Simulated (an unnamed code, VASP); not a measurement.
## Two plane-wave programs on C

```xyz
8
Lattice="2.1033 -4.3337 0.0000 2.1033 4.3337 0.0000 0.0000 0.0000 2.4857" Properties=species:S:1:pos:R:3 pbc="T T T"
C     3.4281    1.4444    0.0000
C     0.7785   -1.4444    0.0000
C     0.7785    1.4444    0.0000
C     3.4281   -1.4444    0.0000
C     1.4891   -0.5742    1.6120
C     2.8802    0.7735    1.2428
C     2.8802   -0.7735    1.2428
C     1.3264    0.7735    1.2428
```

Alike in both runs: task single point; functional LDA; k mesh 6 × 6 × 10; occupations gaussian, width 0.05 eV; no spin polarisation.

|  | VASP | unnamed code |
| --- | --- | --- |
| version | VASP 6.6.1 | unnamed code |
| potentials or method | VASP PAW LDA potentials, release 64 (C_h) | scalar-relativistic, plane waves, PAW |
| plane-wave cutoff (eV) | 1300 | 420 |
| valence electrons in the cell | 32 | 32 |

|  | VASP | unnamed code | unnamed code less VASP |
| --- | --- | --- | --- |
| gap on the k mesh at the Fermi level (eV) | none | none | - |
| pressure (GPa) | 14.4 | 13.5 | -0.88 |
| traceless stress, the component that is largest in VASP (GPa) | 3.74 | 3.67 | -0.066 |
| rms of the force components (eV/Å) | 2.290 | 2.287 | -0.0027 |

LDA's correlation is that of Perdew and Zunger in VASP and of Perdew and Wang (1992) in the unnamed code. Atom by atom the forces differ by 0.010 eV/Å (rms over components). A gap of «none» marks a metal or a gap that the smearing closes.

Time and hardware:

|  | VASP | unnamed code |
| --- | --- | --- |
| wall time | not given | 22 s |
| run on | 1 core | 2 threads |
| processor | Intel Xeon 6975P-C (Granite Rapids) | Intel Xeon at 2.5 GHz (Skylake/Cascade Lake) |
| launch command | `mpirun -np 1 vasp_std > vasp.out` | `dft run input.yaml --threads 2 --pin off --max-ram 5120MiB --backend cpu --events-out ev --progress --plain --runs-dir out` |

Each run was timed once on a shared host, so it is rough. A time includes anything else that the run computed. The unnamed code was a development build.
